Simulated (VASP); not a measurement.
# Lu2AlCo2C (Immm) in VASP: single point with PBEsol

Aim: the single point of Lu2AlCo2C with PBEsol.

Everything below comes from runs of VASP 6.6.1. Logs are shortened: lines on timing, memory, paths and dates and some standing lists are left out, and cuts for length are marked.

## (1) The cell of the first run

The structure is orthorhombic, space group Immm (No. 71). The conventional cell has a = 3.901 Å, b = 6.045 Å, c = 8.064 Å, α = 90.00°, β = 90.00°, γ = 90.00°. Lu (site symmetry mm2) has 2 C at 2.50 Å and 6 Co at 2.79 to 3.04 Å and 1 Lu at 3.12 Å and 4 Al at 3.15 to 3.40 Å within 3.5 Å. Al (site symmetry mmm) has 4 Co at 2.34 Å and 4 Lu at 3.15 Å within 3.2 Å. Within 2.4 Å of Co (site symmetry m2m) lie 1 C at 1.74 Å and 2 Al at 2.34 Å. C (site symmetry mmm) has 2 Co at 1.74 Å within 2.3 Å.

## (2) Single point, PBEsol

Contents of INCAR:

```
SYSTEM = Lu2AlCo2C
ALGO     = Normal         ! electronic algorithm
EDIFF    = 1E-6           ! SCF threshold, eV
ENCUT    = 520            ! plane-wave cutoff, eV
GGA      = PS             ! functional
ISIF     = 2              ! what is computed and relaxed
ISMEAR   = 0              ! smearing method
LASPH    = .True.         ! aspherical terms in the spheres
LCHARG   = .True.         ! write CHGCAR
LELF     = .True.         ! ELF
LREAL    = .False.        ! projectors in reciprocal space
LVHAR    = .True.       
LWAVE    = .False.        ! write WAVECAR
NBANDS   = 46             ! bands
NELM     = 100            ! most SCF steps
PREC     = Accurate       ! precision mode
SIGMA    = 0.05           ! smearing width, eV
```

Contents of KPOINTS:

```
k-points
0
Gamma
  10 10 10
  0 0 0
```

Contents of POSCAR:

```
Lu2AlCo2C
1.0
   -1.9504675064      3.0224378772      4.0321745549
    1.9504675064     -3.0224378772      4.0321745549
    1.9504675064      3.0224378772     -4.0321745549
Lu Al Co C
2 1 2 1
Direct
    0.1931795231      0.6931795231      0.5000000000
    0.8068204769      0.3068204769      0.5000000000
    0.5000000000      0.5000000000      0.0000000000
    0.2871584187      0.0000000000      0.2871584187
    0.7128415813      0.0000000000      0.7128415813
    0.0000000000      0.0000000000      0.0000000000
```

Potentials or basis: VASP PAW PBE potentials, release 64 (Lu, Al, Co, C).

Started as:

```console
$ cat potpaw_PBE.64/Lu/POTCAR potpaw_PBE.64/Al/POTCAR potpaw_PBE.64/Co/POTCAR potpaw_PBE.64/C/POTCAR > POTCAR
$ mpirun -np 1 vasp_std > vasp.out
```

OUTCAR:

```text
SYSTEM = Lu2AlCo2C
   EDIFF = 1E-6
   ENCUT = 520
   GGA = PS
   ISIF = 2
   ISMEAR = 0
   LASPH = .True.
   LREAL = .False.
   NELM = 100
   PREC = Accurate

 ion  position               nearest neighbor table
   1  0.193  0.693  0.500-   6 2.50   6 2.50   5 2.79   4 2.79   4 3.04   5 3.04   5 3.04   4 3.04
                             2 3.12   3 3.15   3 3.15   3 3.40   3 3.40   2 3.71   2 3.71   2 3.71
   2  0.807  0.307  0.500-   6 2.50   6 2.50   4 2.79   5 2.79   5 3.04   5 3.04   4 3.04   4 3.04
                             1 3.12   3 3.15   3 3.15   3 3.40   3 3.40   1 3.71   1 3.71   1 3.71
   3  0.500  0.500  0.000-   5 2.34   4 2.34   5 2.34   4 2.34   1 3.15   2 3.15   2 3.15   1 3.15
                             2 3.40   1 3.40   1 3.40   2 3.40
   4  0.287  0.000  0.287-   6 1.74   3 2.34   3 2.34   5 2.57   2 2.79   1 2.79   1 3.04   1 3.04
                             2 3.04   2 3.04
   5  0.713  0.000  0.713-   6 1.74   3 2.34   3 2.34   4 2.57   1 2.79   2 2.79   2 3.04   2 3.04
                             1 3.04   1 3.04
   6  0.000  0.000  0.000-   4 1.74   5 1.74   1 2.50   2 2.50   1 2.50   2 2.50

  LATTYP: Found a body centered orthorhombic cell.
 ALAT       =     3.9009350128
 B/A-ratio  =     1.5495966312
 C/A-ratio  =     2.0672861976

  Lattice vectors:

 A1 = (  -1.9504675064,   3.0224378772,   4.0321745549)
 A2 = (   1.9504675064,  -3.0224378772,   4.0321745549)
 A3 = (   1.9504675064,   3.0224378772,  -4.0321745549)

Analysis of symmetry for initial positions (statically):
=====================================================================
 Subroutine PRICEL returns:
 Original cell was already a primitive cell.

 Routine SETGRP: Setting up the symmetry group for a
 body centered orthorhombic supercell.

 Subroutine GETGRP returns: Found  8 space group operations
 (whereof  8 operations were pure point group operations)
 out of a pool of  8 trial point group operations.

The static configuration has the point symmetry D_2h.

Analysis of symmetry for dynamics (positions and initial velocities):
=====================================================================
 Subroutine PRICEL returns:
 Original cell was already a primitive cell.

 Routine SETGRP: Setting up the symmetry group for a
 body centered orthorhombic supercell.

 Subroutine GETGRP returns: Found  8 space group operations
 (whereof  8 operations were pure point group operations)
 out of a pool of  8 trial point group operations.

The dynamic configuration has the point symmetry D_2h.

 Subroutine INISYM returns: Found  8 space group operations
 (whereof  8 operations are pure point group operations),
 and found     1 'primitive' translations

----------------------------------------------------------------------------------------

                                     Primitive cell

  volume of cell :      95.0814

  direct lattice vectors                    reciprocal lattice vectors
    -1.950467506  3.022437877  4.032174555     0.000000000  0.165429372  0.124002568
     1.950467506 -3.022437877  4.032174555     0.256348798  0.000000000  0.124002568
     1.950467506  3.022437877 -4.032174555     0.256348798  0.165429372  0.000000000

  length of vectors
     5.403506811  5.403506811  5.403506811     0.206745046  0.284765417  0.305092745

  position of ions in fractional coordinates (direct lattice)
     0.193179523  0.693179523  0.500000000
     0.806820477  0.306820477  0.500000000
     0.500000000  0.500000000  0.000000000
     0.287158419  0.000000000  0.287158419
     0.712841581  0.000000000  0.712841581
     0.000000000  0.000000000  0.000000000

  ion indices of the primitive-cell ions
   primitive index   ion index
                 1           1
                 2           2
                 3           3
                 4           4
                 5           5
                 6           6

----------------------------------------------------------------------------------------

 KPOINTS: k-points

Automatic generation of k-mesh.
 Grid dimensions read from file:
 generate k-points for:   10   10   10

 Generating k-lattice:

  Cartesian coordinates                     Fractional coordinates (reciprocal lattice)
     0.000000000  0.016542937  0.012400257     0.100000000  0.000000000  0.000000000
     0.025634880  0.000000000  0.012400257     0.000000000  0.100000000  0.000000000
     0.025634880  0.016542937  0.000000000     0.000000000  0.000000000  0.100000000

  Length of vectors
     0.020674505  0.028476542  0.030509275

  Shift w.r.t. Gamma in fractional coordinates (k-lattice)
     0.000000000  0.000000000  0.000000000

 Subroutine IBZKPT returns following result:
 ===========================================

 Found    171 irreducible k-points:

 Following reciprocal coordinates:
            Coordinates               Weight
  0.000000  0.000000  0.000000      1.000000
  0.100000 -0.000000  0.000000      4.000000
  0.200000 -0.000000  0.000000      4.000000
  0.300000 -0.000000  0.000000      4.000000
  0.400000  0.000000  0.000000      4.000000
  0.500000 -0.000000  0.000000      2.000000
[... 16 lines left out ...]
 -0.400000  0.200000 -0.000000      8.000000
 -0.300000  0.200000 -0.000000      8.000000
 [... further k-points ...]
   k-points           NKPTS =    171   k-points in BZ     NKDIM =    171   number of bands    NBANDS=     46
   number of dos      NEDOS =    301   number of ions     NIONS =      6
   total plane-waves  NPLWV =  64000
   dimension x,y,z NGX =    40 NGY =   40 NGZ =   40
   dimension x,y,z NGXF=    80 NGYF=   80 NGZF=   80
   ions per type =               2   1   2   1
   NGX,Y,Z   is equivalent  to a cutoff of  12.31, 12.31, 12.31 a.u.
   NGXF,Y,Z  is equivalent  to a cutoff of  24.61, 24.61, 24.61 a.u.
 SYSTEM =  Lu2AlCo2C
   PREC   = accura    normal or accurate (medium, high low for compatibility)
   ISTART =      0    job   : 0-new  1-cont  2-samecut
   ICHARG =      2    charge: 1-file 2-atom 10-const
   ISPIN  =      1    spin polarized calculation?
   LNONCOLLINEAR =      F non collinear calculations
   LSORBIT =      F    spin-orbit coupling
   LASPH  =      T    aspherical Exc in radial PAW
   ENCUT  =  520.0 eV  38.22 Ry    6.18 a.u.  10.05 10.05 10.05*2*pi/ulx,y,z
   NELM   =    100;   NELMIN=  2; NELMDL= -5     # of ELM steps
   EDIFF  = 0.1E-05   stopping-criterion for ELM
   LREAL  =      F    real-space projection
   EDIFFG = 0.1E-04   stopping-criterion for IOM
   NSW    =      0    number of steps for IOM
   IBRION =     -1    ionic relax: 0-MD 1-quasi-New 2-CG
   NFREE  =      0    steps in history (QN), initial steepest desc. (CG)
   ISIF   =      2    stress and relaxation
   ISYM   =      2    0-nonsym 1-usesym 2-fastsym
   POTIM  = 0.5000    time-step for ionic-motion
   TEBEG  =    0.0;   TEEND  =   0.0 temperature during run
   PSTRESS=    0.0 pullay stress
   NELECT =      75.0000    total number of electrons
   NUPDOWN=      -1.0000    fix difference up-down
   EMIN   =  10.00;   EMAX   =-10.00  energy-range for DOS
   EFERMI =   0.00;   METHOD = LEGACY
   ISMEAR =     0;   SIGMA  =   0.05  broadening in eV -4-tet -1-fermi 0-gaus
   EFERMI_NEDOS =   21; number of points for ismear=-14 and -15
   IALGO  =     38    algorithm
   IMIX   =      4    mixing-type and parameters
     AMIX     =   0.40;   BMIX     =  1.00
     AMIX_MAG =   1.60;   BMIX_MAG =  1.00
  volume/ion in A,a.u.               =      15.85       106.94
  Fermi-wavevector in a.u.,A,eV,Ry     =   1.512621  2.858439 31.130431  2.288022
  Thomas-Fermi vector in A             =   2.622521
   LORBIT       =      0    0 simple, 1 ext, 2 COOP (PROOUT), +10 PAW based schemes
   GGA     = PS    functional components
   LHFCALC =     F    Hartree Fock is set to
   AEXX    =    0.0000 exact exchange contribution
   IVDW    =     0    specifies the selected vdW correction
   LEPSILON=     F    determine dielectric tensor
   LRPA    =     F    only Hartree local field effects (RPA)
 non-spin polarized calculation
 Gauss-broadening in eV      SIGMA  =   0.05
  energy-cutoff  :      520.00
  volume of cell :       95.08
 maximum number of plane-waves:      2584
   NGX = 21   NGY = 21   NGZ = 21

 number of electron      74.9999990 magnetization

 Free energy of the ion-electron system (eV)
  ---------------------------------------------------
  ext. energy  EPLUGINS =         0.00000000
  ---------------------------------------------------
  free energy    TOTEN  =       -41.79359996 eV

  energy without entropy =      -41.78990350  energy(sigma->0) =      -41.79175173

 E-fermi :   5.4182     XC(G=0): -11.7791

 val. band max:        5.4057404478   @ k =  -0.2000   0.3000  -0.0000
 cond. band min:       5.4257361055   @ k =   0.2000   0.2000   0.0000
 fundamental gap:      0.0199956577
 Fermi energy:         5.4182377596

 k-point     1 :       0.0000    0.0000    0.0000
  band No.  band energies     occupation
      1     -50.5636      2.00000
      2     -50.5366      2.00000
      3     -21.4395      2.00000
      4     -21.3148      2.00000
      5     -21.2078      2.00000
      6     -21.2076      2.00000
[... 38 lines left out ...]
     45       9.9208      0.00000
     46      10.3759      0.00000

 k-point     2 :       0.1000   -0.0000    0.0000
  band No.  band energies     occupation
      1     -50.5633      2.00000
      2     -50.5369      2.00000
      3     -21.4404      2.00000
      4     -21.3128      2.00000
      5     -21.2161      2.00000
      6     -21.1993      2.00000
[... 38 lines left out ...]
     45      10.1028      0.00000
     46      10.2455      0.00000

 k-point     3 :       0.2000   -0.0000    0.0000
  band No.  band energies     occupation
      1     -50.5624      2.00000
      2     -50.5377      2.00000
      3     -21.4425      2.00000
      4     -21.3069      2.00000
      5     -21.2236      2.00000
      6     -21.2033      2.00000
[... 1018 lines left out ...]
     45       9.9898      0.00000
     46      10.3727      0.00000

 k-point    24 :      -0.3000    0.2000   -0.0000
  band No.  band energies     occupation
      1     -50.5610      2.00000
      2     -50.5379      2.00000
      3     -21.4401      2.00000
      4     -21.2873      2.00000
      5     -21.2789      2.00000
      6     -21.2136      2.00000
[... 38 lines left out ...]
     45      10.1832      0.00000
     46      10.4081      0.00000

 [... further k-points ...]

------------------------ aborting loop because EDIFF is reached ----------------------------------------

  FORCE on cell =-STRESS in cart. coord.  units (eV):
  Direction    XX          YY          ZZ          XY          YZ          ZX
  --------------------------------------------------------------------------------------
  -------------------------------------------------------------------------------------
  Total        0.1359418      0.4149600      0.1717359     -0.0000000      0.0000000      0.0000000
  in kB        2.2907005      6.9923216      2.8938513     -0.0000000      0.0000000      0.0000000
  external PRESSURE =       4.0589578 kB  Pullay stress =       0.0000000 kB

 VOLUME and BASIS-vectors are now :
 -----------------------------------------------------------------------------
  energy-cutoff  :      520.00
  volume of cell :       95.08
      direct lattice vectors                 reciprocal lattice vectors
    -1.950467506  3.022437877  4.032174555     0.000000000  0.165429372  0.124002568
     1.950467506 -3.022437877  4.032174555     0.256348798  0.000000000  0.124002568
     1.950467506  3.022437877 -4.032174555     0.256348798  0.165429372  0.000000000

 POSITION                                       TOTAL-FORCE (eV/Angst)
 -----------------------------------------------------------------------------------
      1.95047     -0.00000      1.55787        -0.000000     -0.000000      0.026970
      0.00000      3.02244      2.47431         0.000000     -0.000000     -0.026970
      0.00000      0.00000      4.03217        -0.000000     -0.000000     -0.000000
      0.00000      1.73584      0.00000         0.000000      0.085446      0.000000
      0.00000      4.30904      0.00000        -0.000000     -0.085446     -0.000000
      0.00000      0.00000      0.00000        -0.000000     -0.000000     -0.000000
 -----------------------------------------------------------------------------------
    total drift:                                0.000000      0.000000     -0.000000

  FREE ENERGIE OF THE ION-ELECTRON SYSTEM (eV)
  ---------------------------------------------------
  free  energy   TOTEN  =       -41.7935999557 eV

  energy  without entropy=      -41.7899035039  energy(sigma->0) =      -41.79175173
```

It took 17 min on 1 thread of Intel Xeon Platinum 8488C (Sapphire Rapids), shared host; peak memory 0.78 GiB.

Results:

```
Free energy            : -41.7936 eV
Pressure               : 0.4 GPa
Largest force          : 0.085 eV/Å
Band gap on the k mesh : zero (an odd number of electrons rules out a gap without spin polarisation)
```

Forces on the atoms (eV/Å):
```
Lu   0.000  0.000  0.027
Lu   0.000  0.000 -0.027
Al   0.000  0.000  0.000
Co   0.000  0.085  0.000
Co   0.000 -0.085  0.000
C    0.000  0.000  0.000
```

Caveat: the PAW data sets were made with another functional, which shifts forces and pressure a little; spin-orbit coupling is left out, which moves the levels of the heavy elements; the run has no spin polarisation. Spin polarisation is off, so any magnetic state and its effect on volume and gap are missing.
